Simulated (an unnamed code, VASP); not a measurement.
Two plane-wave programs on Ag2IBr

POSCAR

```
Ag2IBr
1.0
    4.2407943871      0.0000000000      0.0000000000
    0.0000000000      4.2407943871      0.0000000000
    0.0000000000      0.0000000000      5.9056360155
Br Ag I
1 2 1
Direct
    0.0000000000      0.0000000000      0.0000000000
    0.0000000000      0.0000000000      0.5000000000
    0.5000000000      0.5000000000      0.0000000000
    0.5000000000      0.5000000000      0.5000000000
```

Contents of INCAR.step1:

```
SYSTEM = Ag2IBr
PREC = Accurate
ENCUT = 520
ISMEAR = 0
SIGMA = 0.01
LREAL = .False.
LASPH = .True.
NELM = 80
NBANDS = 26
GGA = PE
ALGO = Normal
EDIFF = 1E-4
LWAVE = .True.
LCHARG = .False.
```

The input INCAR.step2:

```
SYSTEM = Ag2IBr
PREC = Accurate
ENCUT = 520
EDIFF = 1E-6
ISMEAR = 0
SIGMA = 0.01
LREAL = .False.
LASPH = .True.
NELM = 80
ALGO = Normal
ISIF = 2
LWAVE = .False.
LCHARG = .False.
METAGGA = R2SCAN
LMIXTAU = .True.
NBANDS = 26
ISTART = 1
```

Contents of KPOINTS:

```
Automatic mesh
0
Gamma
  6 6 4
  0 0 0
```

Input for the unnamed code:

```yaml
crystal:
  lattice:
    - [4.2407943871, 0.0, 0.0]
    - [0.0, 4.2407943871, 0.0]
    - [0.0, 0.0, 5.9056360155]
  atoms:
    - { symbol: Br, position: [0.0, 0.0, 0.0] }
    - { symbol: Ag, position: [0.0, 0.0, 0.5] }
    - { symbol: I, position: [0.5, 0.5, 0.5] }
    - { symbol: Ag, position: [0.5, 0.5, 0.0] }
kpoints:
  mp_grid: { grid: [6, 6, 4] }
  band_path:
    path:
      - [0.0, 0.0, 0.0]
      - [0.0, 0.5, 0.0]
      - [0.5, 0.5, 0.0]
      - [0.0, 0.0, 0.5]
      - [0.0, 0.5, 0.5]
      - [0.5, 0.5, 0.5]
    npoints: 1
hamiltonian:
  xc: r2scan
scf:
  occupations: { method: fixed }
  n_extra_bands: 5
output:
  forces: true
  stress: true
  eigenvalues: true
```

Alike in both runs: task single point; functional r2SCAN; k mesh 6 × 6 × 4; no spin polarisation.

```csv
,VASP,unnamed code
version,VASP 6.6.1,unnamed code
potentials or method,"VASP PAW PBE potentials, release 64 (Br, Ag, I)","plane waves, PAW"
plane-wave cutoff (eV),520,500
occupations,"gaussian, width 0.01 eV",fixed
valence electrons in the cell,36,62
```

The unnamed code gave:

* gap on the k mesh at the Fermi level (eV): 1.08
* pressure (GPa): 0.0

Problem. Which values does VASP return?

Solution. gap on the k mesh at the Fermi level (eV): 1.03; pressure (GPa): -0.1.

VASP's potentials were made for PBE, not for r2SCAN. VASP's potentials hold 36 valence electrons a cell and the unnamed code's 62, so a difference there can come from the potentials and not from the codes.

Neither program's run includes spin-orbit coupling.

How long it took:

|  | unnamed code | VASP |
| --- | --- | --- |
| wall time | 11 s | not given |
| run on | 2 threads | 1 core |
| processor | Arm Neoverse V1 | Intel Xeon 6975P-C (Granite Rapids) |
| launch command | `dft run input.yaml --threads 2 --pin off --max-ram 2764MiB --backend cpu --events-out ev --progress --plain --runs-dir out` | `mpirun -np 1 vasp_std > vasp.out` |

Each time is that of a single run on a shared host, so it is rough. A run may also have computed things that aren't shown. The unnamed code was a development build. These times show the scale of the cost.
